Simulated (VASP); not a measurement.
# Be3Se2O (P-3m1) in VASP: single point with PBE

Aim: the single point of Be3Se2O with PBE.

All numbers are computed with VASP 6.6.1; they aren't measurements. Logs are shortened: lines on timing, memory, paths and dates and some standing lists are left out, and cuts for length are marked.

### Step 1. The cell of the first run

Symmetry: P-3m1, No. 164, trigonal system. The conventional cell has a = 5.314 Å, b = 5.314 Å, c = 4.346 Å, α = 90.00°, β = 90.00°, γ = 120.00°. Within 2.8 Å of Be (site symmetry 2/m) lie 2 Se at 2.08 Å and 4 Be at 2.66 Å. Se (site symmetry 3m) has 3 Be at 2.08 Å within 2.8 Å. O (site symmetry -3m) has 6 Se at 3.16 Å and 12 Be at 3.43 Å within 4.2 Å.

### Step 2. Single point, PBE

Contents of INCAR:

```
SYSTEM = Be3Se2O
  PREC = Accurate
  ENCUT = 600
  EDIFF = 1E-6
  ISMEAR = 0
  SIGMA = 0.15
  LREAL = .False.
  LASPH = .True.
  NELM = 120
  ALGO = Normal
  ISIF = 2
  LWAVE = .False.
  LCHARG = .False.
  GGA = PE
  NBANDS = 21
  GGA_COMPAT = .False.
```

Contents of KPOINTS:

```
regular mesh
0
Gamma
  3 3 2
  0 0 0
```

Contents of POSCAR:

```
Be3Se2O
1.0
    5.3138902314      0.0000000033      0.0000000000
   -2.6569451186      4.6019639317      0.0000000000
    0.0000000000      0.0000000000      4.3462433258
Be Se O
3 2 1
Direct
    0.5000000000      0.0000000000      0.0000000000
    0.5000000000      0.5000000000      0.0000000000
    0.0000000000      0.5000000000      0.0000000000
    0.6666666667      0.3333333333      0.6776514023
    0.3333333333      0.6666666667      0.3223485977
    0.0000000000      0.0000000000      0.5000000000
```

Potentials or basis: VASP PAW PBE potentials, release 64 (Be, Se, O).

Started as:

```
$ cat potpaw_PBE.64/Be/POTCAR potpaw_PBE.64/Se/POTCAR potpaw_PBE.64/O/POTCAR > POTCAR
$ mpirun -np 1 vasp_std > vasp.out
```

OUTCAR:

```text
SYSTEM = Be3Se2O
   PREC = Accurate
   ENCUT = 600
   EDIFF = 1E-6
   ISMEAR = 0
   LREAL = .False.
   LASPH = .True.
   NELM = 120
   ISIF = 2
   GGA = PE

 ion  position               nearest neighbor table
   1  0.500  0.000  0.000-   4 2.08   5 2.08
   2  0.500  0.500  0.000-   4 2.08   5 2.08
   3  0.000  0.500  0.000-   4 2.08   5 2.08
   4  0.667  0.333  0.678-   3 2.08   1 2.08   2 2.08
   5  0.333  0.667  0.322-   3 2.08   1 2.08   2 2.08
   6  0.000  0.000  0.500-

  LATTYP: Found a hexagonal cell.
 ALAT       =     5.3138902314
 C/A-ratio  =     0.8179023534

  Lattice vectors:

 A1 = (   5.3138902314,   0.0000000033,   0.0000000000)
 A2 = (  -2.6569451186,   4.6019639317,   0.0000000000)
 A3 = (   0.0000000000,   0.0000000000,   4.3462433258)

Analysis of symmetry for initial positions (statically):
=====================================================================
 Subroutine PRICEL returns:
 Original cell was already a primitive cell.

 Routine SETGRP: Setting up the symmetry group for a
 hexagonal supercell.

 Subroutine GETGRP returns: Found 12 space group operations
 (whereof 12 operations were pure point group operations)
 out of a pool of 24 trial point group operations.

The static configuration has the point symmetry D_3d.

Analysis of symmetry for dynamics (positions and initial velocities):
=====================================================================
 Subroutine PRICEL returns:
 Original cell was already a primitive cell.

 Routine SETGRP: Setting up the symmetry group for a
 hexagonal supercell.

 Subroutine GETGRP returns: Found 12 space group operations
 (whereof 12 operations were pure point group operations)
 out of a pool of 24 trial point group operations.

The dynamic configuration has the point symmetry D_3d.

 Subroutine INISYM returns: Found 12 space group operations
 (whereof 12 operations are pure point group operations),
 and found     1 'primitive' translations

----------------------------------------------------------------------------------------

                                     Primitive cell

  volume of cell :     106.2845

  direct lattice vectors                    reciprocal lattice vectors
     5.313890231  0.000000003  0.000000000     0.188186048  0.108649265  0.000000000
    -2.656945119  4.601963932  0.000000000    -0.000000000  0.217298530  0.000000000
     0.000000000  0.000000000  4.346243326     0.000000000  0.000000000  0.230083759

  length of vectors
     5.313890231  5.313890231  4.346243326     0.217298530  0.217298530  0.230083759

  position of ions in fractional coordinates (direct lattice)
     0.500000000  1.000000000  0.000000000
     0.500000000  0.500000000  0.000000000
     0.000000000  0.500000000  0.000000000
     0.666666667  0.333333333  0.677651402
     0.333333333  0.666666667  0.322348598
     0.000000000  0.000000000  0.500000000

  ion indices of the primitive-cell ions
   primitive index   ion index
                 1           1
                 2           2
                 3           3
                 4           4
                 5           5
                 6           6

----------------------------------------------------------------------------------------

 KPOINTS: regular mesh

Automatic generation of k-mesh.
 Grid dimensions read from file:
 generate k-points for:    3    3    2

 Generating k-lattice:

  Cartesian coordinates                     Fractional coordinates (reciprocal lattice)
     0.062728683  0.036216422  0.000000000     0.333333333 -0.000000000  0.000000000
    -0.000000000  0.072432843  0.000000000    -0.000000000  0.333333333  0.000000000
     0.000000000  0.000000000  0.115041879     0.000000000  0.000000000  0.500000000

  Length of vectors
     0.072432843  0.072432843  0.115041879

  Shift w.r.t. Gamma in fractional coordinates (k-lattice)
     0.000000000  0.000000000  0.000000000

 Subroutine IBZKPT returns following result:
 ===========================================

 Found      6 irreducible k-points:

 Following reciprocal coordinates:
            Coordinates               Weight
  0.000000  0.000000  0.000000      1.000000
  0.333333  0.000000  0.000000      6.000000
  0.333333  0.333333  0.000000      2.000000
  0.000000  0.000000  0.500000      1.000000
  0.333333  0.000000  0.500000      6.000000
  0.333333  0.333333  0.500000      2.000000
   k-points           NKPTS =      6   k-points in BZ     NKDIM =      6   number of bands    NBANDS=     21
   number of dos      NEDOS =    301   number of ions     NIONS =      6
   total plane-waves  NPLWV =  63504
   dimension x,y,z NGX =    42 NGY =   42 NGZ =   36
   dimension x,y,z NGXF=    84 NGYF=   84 NGZF=   72
   ions per type =               3   2   1
   NGX,Y,Z   is equivalent  to a cutoff of  13.14, 13.14, 13.77 a.u.
   NGXF,Y,Z  is equivalent  to a cutoff of  26.28, 26.28, 27.54 a.u.
 SYSTEM =  Be3Se2O
   PREC   = accura    normal or accurate (medium, high low for compatibility)
   ISTART =      0    job   : 0-new  1-cont  2-samecut
   ICHARG =      2    charge: 1-file 2-atom 10-const
   ISPIN  =      1    spin polarized calculation?
   LNONCOLLINEAR =      F non collinear calculations
   LSORBIT =      F    spin-orbit coupling
   LASPH  =      T    aspherical Exc in radial PAW
   ENCUT  =  600.0 eV  44.10 Ry    6.64 a.u.  10.61 10.61  8.68*2*pi/ulx,y,z
   NELM   =    120;   NELMIN=  2; NELMDL= -5     # of ELM steps
   EDIFF  = 0.1E-05   stopping-criterion for ELM
   LREAL  =      F    real-space projection
   EDIFFG = 0.1E-04   stopping-criterion for IOM
   NSW    =      0    number of steps for IOM
   IBRION =     -1    ionic relax: 0-MD 1-quasi-New 2-CG
   NFREE  =      0    steps in history (QN), initial steepest desc. (CG)
   ISIF   =      2    stress and relaxation
   ISYM   =      2    0-nonsym 1-usesym 2-fastsym
   POTIM  = 0.5000    time-step for ionic-motion
   TEBEG  =    0.0;   TEEND  =   0.0 temperature during run
   PSTRESS=    0.0 pullay stress
   NELECT =      24.0000    total number of electrons
   NUPDOWN=      -1.0000    fix difference up-down
   EMIN   =  10.00;   EMAX   =-10.00  energy-range for DOS
   EFERMI =   0.00;   METHOD = LEGACY
   ISMEAR =     0;   SIGMA  =   0.15  broadening in eV -4-tet -1-fermi 0-gaus
   EFERMI_NEDOS =   21; number of points for ismear=-14 and -15
   IALGO  =     38    algorithm
   IMIX   =      4    mixing-type and parameters
     AMIX     =   0.40;   BMIX     =  1.00
     AMIX_MAG =   1.60;   BMIX_MAG =  1.00
  volume/ion in A,a.u.               =      17.71       119.54
  Fermi-wavevector in a.u.,A,eV,Ry     =   0.996909  1.883884 13.521831  0.993827
  Thomas-Fermi vector in A             =   2.129029
   LORBIT       =      0    0 simple, 1 ext, 2 COOP (PROOUT), +10 PAW based schemes
   GGA     = PE    functional components
   LHFCALC =     F    Hartree Fock is set to
   AEXX    =    0.0000 exact exchange contribution
   IVDW    =     0    specifies the selected vdW correction
   LEPSILON=     F    determine dielectric tensor
   LRPA    =     F    only Hartree local field effects (RPA)
 non-spin polarized calculation
 Gauss-broadening in eV      SIGMA  =   0.15
  energy-cutoff  :      600.00
  volume of cell :      106.28
 maximum number of plane-waves:      3594
 NGX is ok and might be reduce to    42
   NGX = 21   NGY = 21   NGZ = 17

 number of electron      24.0000003 magnetization

 Free energy of the ion-electron system (eV)
  ---------------------------------------------------
  ext. energy  EPLUGINS =         0.00000000
  ---------------------------------------------------
  free energy    TOTEN  =       -20.68517000 eV

  energy without entropy =      -20.60339418  energy(sigma->0) =      -20.64428209

 E-fermi :   2.4800     XC(G=0):  -8.8020

 val. band max:        2.3762547781   @ k =   0.3333   0.0000   0.5000
 cond. band min:       2.4960532409   @ k =   0.3333   0.0000   0.0000
 fundamental gap:      0.1197984628
 Fermi energy:         2.4799784663

 k-point     1 :       0.0000    0.0000    0.0000
  band No.  band energies     occupation
      1     -12.7140      2.00000
      2     -11.6980      2.00000
      3     -11.2229      2.00000
      4      -2.2096      2.00000
      5      -2.2096      2.00000
      6      -1.9596      2.00000
[... 13 lines left out ...]
     20       9.5945      0.00000
     21       9.5945      0.00000

 k-point     2 :       0.3333    0.0000    0.0000
  band No.  band energies     occupation
      1     -12.5140      2.00000
      2     -11.7711      2.00000
      3     -11.3936      2.00000
      4      -2.7478      2.00000
      5      -2.6194      2.00000
      6      -1.8432      2.00000
[... 13 lines left out ...]
     20       8.9068      0.00000
     21      10.0096      0.00000

 k-point     3 :       0.3333    0.3333    0.0000
  band No.  band energies     occupation
      1     -12.3956      2.00000
      2     -11.6550      2.00000
      3     -11.6550      2.00000
      4      -2.9290      2.00000
      5      -2.2672      2.00000
      6      -2.2672      2.00000
[... 13 lines left out ...]
     20       8.3510      0.00000
     21       8.3510      0.00000

 k-point     4 :       0.0000    0.0000    0.5000
  band No.  band energies     occupation
      1     -12.5875      2.00000
      2     -11.5383      2.00000
      3     -11.2503      2.00000
      4      -3.2672      2.00000
      5      -3.1199      2.00000
      6      -1.9988      2.00000
[... 13 lines left out ...]
     20      10.2851      0.00000
     21      11.2534      0.00000

 k-point     5 :       0.3333    0.0000    0.5000
  band No.  band energies     occupation
      1     -12.4492      2.00000
      2     -11.5828      2.00000
      3     -11.3341      2.00000
      4      -3.7487      2.00000
      5      -3.6100      2.00000
      6      -2.1294      2.00000
[... 13 lines left out ...]
     20       8.5611      0.00000
     21      10.4719      0.00000

 k-point     6 :       0.3333    0.3333    0.5000
  band No.  band energies     occupation
      1     -12.3748      2.00000
      2     -11.4942      2.00000
      3     -11.4942      2.00000
      4      -3.8569      2.00000
      5      -3.8569      2.00000
      6      -1.9723      2.00000
[... 13 lines left out ...]
     20       8.8117      0.00000
     21       8.8117      0.00000

------------------------ aborting loop because EDIFF is reached ----------------------------------------

  FORCE on cell =-STRESS in cart. coord.  units (eV):
  Direction    XX          YY          ZZ          XY          YZ          ZX
  --------------------------------------------------------------------------------------
  -------------------------------------------------------------------------------------
  Total        0.3072156      0.3072156      0.1342611     -0.0000000     -0.0000000     -0.0000000
  in kB        4.6310988      4.6310988      2.0239094     -0.0000000     -0.0000000     -0.0000000
  external PRESSURE =       3.7620357 kB  Pullay stress =       0.0000000 kB

 VOLUME and BASIS-vectors are now :
 -----------------------------------------------------------------------------
  energy-cutoff  :      600.00
  volume of cell :      106.28
      direct lattice vectors                 reciprocal lattice vectors
     5.313890231  0.000000003  0.000000000     0.188186048  0.108649265  0.000000000
    -2.656945119  4.601963932  0.000000000    -0.000000000  0.217298530  0.000000000
     0.000000000  0.000000000  4.346243326     0.000000000  0.000000000  0.230083759

 POSITION                                       TOTAL-FORCE (eV/Angst)
 -----------------------------------------------------------------------------------
      2.65695      0.00000      0.00000        -0.000000      0.000000     -0.000000
      1.32847      2.30098      0.00000        -0.000000      0.000000     -0.000000
     -1.32847      2.30098      0.00000        -0.000000      0.000000     -0.000000
      2.65695      1.53399      2.94524        -0.000000     -0.000000     -0.054884
     -0.00000      3.06798      1.40101         0.000000      0.000000      0.054884
      0.00000      0.00000      2.17312        -0.000000      0.000000     -0.000000
 -----------------------------------------------------------------------------------
    total drift:                               -0.000000     -0.000000     -0.000000

  FREE ENERGIE OF THE ION-ELECTRON SYSTEM (eV)
  ---------------------------------------------------
  free  energy   TOTEN  =       -20.6851700029 eV

  energy  without entropy=      -20.6033941750  energy(sigma->0) =      -20.64428209
```

Run time: 26 s. Hardware: 1 thread of Intel Xeon Platinum 8375C at 2.90GHz (Ice Lake), shared host; peak memory 0.24 GiB.

Results:

```
Free energy            : -20.6852 eV
Pressure               : 0.4 GPa
Largest force          : 0.055 eV/Å
Band gap on the k mesh : 0.12 eV, indirect (least direct gap 0.13 eV)
```

Forces on the atoms (eV/Å):
```
Be   0.000  0.000  0.000
Be   0.000  0.000  0.000
Be   0.000  0.000  0.000
Se   0.000  0.000 -0.055
Se   0.000  0.000  0.055
O    0.000  0.000  0.000
```

Stress tensor (GPa, compression positive):
```
0.46 0.00 0.00
0.00 0.46 0.00
0.00 0.00 0.20
```

Levels at points of the mesh, in eV from the valence-band top:
```tsv
k point	band 8	band 9	band 10	band 11	band 12	band 13	band 14	band 15	band 16	band 17
(0.00, 0.00, 0.00)	-3.75	-3.35	-1.32	-0.19	-0.19	0.30	0.79	2.11	2.11	5.62
(0.00, 0.00, 0.50)	-3.43	-3.43	-0.54	-0.41	-0.41	0.68	0.68	2.90	4.32	4.32
```

Caveat: the k points lie up to 0.72 Å⁻¹ apart.
